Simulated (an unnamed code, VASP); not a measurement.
**PbO: VASP beside the unnamed code**

POSCAR

```
PbO
1.0
    3.9900000000      0.0000000000      0.0000000000
    0.0000000000      3.9900000000      0.0000000000
    0.0000000000      0.0000000000      5.0100000000
Pb O
2 2
Direct
    0.5000000000      0.0000000000      0.7600000000
    0.0000000000      0.5000000000      0.2400000000
    0.5000000000      0.5000000000      0.0000000000
    0.0000000000      0.0000000000      0.0000000000
```

File INCAR.step1:

```
PREC = Accurate ; ENCUT = 520
EDIFF = 1E-5 ; ISMEAR = -1
SIGMA = 0.05 ; LREAL = False
LASPH = True ; NELM = 120
ALGO = Normal ; ISIF = 2
LWAVE = True ; LCHARG = False
GGA = PE ; NBANDS = 28
GGA_COMPAT = False
```

The input INCAR.step2:

```
PREC = Accurate ; ENCUT = 520
EDIFF = 1E-6 ; ISMEAR = -1
SIGMA = 0.05 ; LREAL = False
LASPH = True ; NELM = 120
ALGO = Normal ; ISIF = 2
LWAVE = False ; LCHARG = False
GGA = PE ; LHFCALC = True
AEXX = 1.0 ; ALDAC = 0.0
AGGAC = 0.0 ; PRECFOCK = Normal
ISTART = 1 ; NBANDS = 28
GGA_COMPAT = False
```

KPOINTS

```
Automatic mesh
0
Gamma
  4 4 3
```

Contents of input.yaml:

```yaml
crystal:
  lattice:
    - [3.99, 0.0, 0.0]
    - [0.0, 3.99, 0.0]
    - [0.0, 0.0, 5.01]
  atoms:
    - { symbol: Pb, position: [0.5, 0.0, 0.76] }
    - { symbol: Pb, position: [0.0, 0.5, 0.24] }
    - { symbol: O, position: [0.5, 0.5, 0.0] }
    - { symbol: O, position: [0.0, 0.0, 0.0] }
hamiltonian:
  xc: hf
  pseudopotentials: { kind: paw }
kpoints:
  mp_grid: { grid: [4, 4, 3] }
  band_path:
    path:
      - [[0.0, 0.0, 0.0], [0.0, 0.5, 0.0], [0.5, 0.5, 0.0], [0.0, 0.0, 0.0], [0.0, 0.0, 0.5], [0.0, 0.5, 0.5], [0.5, 0.5, 0.5], [0.0, 0.0, 0.5]]
      - [[0.0, 0.5, 0.0], [0.0, 0.5, 0.5]]
      - [[0.5, 0.5, 0.0], [0.5, 0.5, 0.5]]
    npoints: 4
scf:
  occupations: { method: fermi_dirac, width: 0.05 }
  n_extra_bands: 10
output:
  forces: true
  stress: true
  eigenvalues: true
  fatbands: false
```

Alike in both runs: functional HF; k mesh 4 × 4 × 3; occupations fermi-dirac, width 0.05 eV; no spin polarisation.

|  | VASP | unnamed code |
| --- | --- | --- |
| version | VASP 6.6.1 | unnamed code |
| potentials or method | VASP PAW PBE potentials, release 64 (Pb_d, O) | unnamed-code PAW |
| plane-wave cutoff (eV) | 520 | 420 |
| valence electrons in the cell | 40 | 40 |
| task | single point | band structure |

|  | VASP | unnamed code | unnamed code less VASP |
| --- | --- | --- | --- |
| gap on the k mesh at the Fermi level (eV) | 7.08 | 6.96 | -0.115 |
| least direct gap on the mesh (eV) | 9.36 | 9.31 | -0.046 |
| pressure (GPa) | -0.8 | -0.9 | -0.13 |
| traceless stress, the component that is largest in VASP (GPa) | 0.55 | 0.55 | -0.004 |
| rms of the force components (eV/Å) | 0.484 | 0.544 | +0.0604 |

VASP's potentials were made for PBE, not for HF. Atom by atom the forces differ by 0.060 eV/Å (rms over components). The functional is the same, so the differences come from potentials, cutoffs and numerics.

Neither program's run includes spin-orbit coupling.

Run times:

|  | VASP | unnamed code |
| --- | --- | --- |
| wall time | not given | 13 min |
| run on | 1 core | 2 threads |
| processor | AMD EPYC 7R43 (Zen 3) | Intel Xeon at 2.5 GHz (Skylake/Cascade Lake) |
| launch command | `mpirun -np 1 vasp_std > vasp.out` | `dft run input.yaml --threads 2 --pin off --max-ram 5632MiB --backend cpu --events-out ev --progress --plain --runs-dir out` |

Each time is that of a single run on a shared host, so it is rough. A time includes anything else that the run computed. The unnamed code was a development build. These times show the scale of the cost.
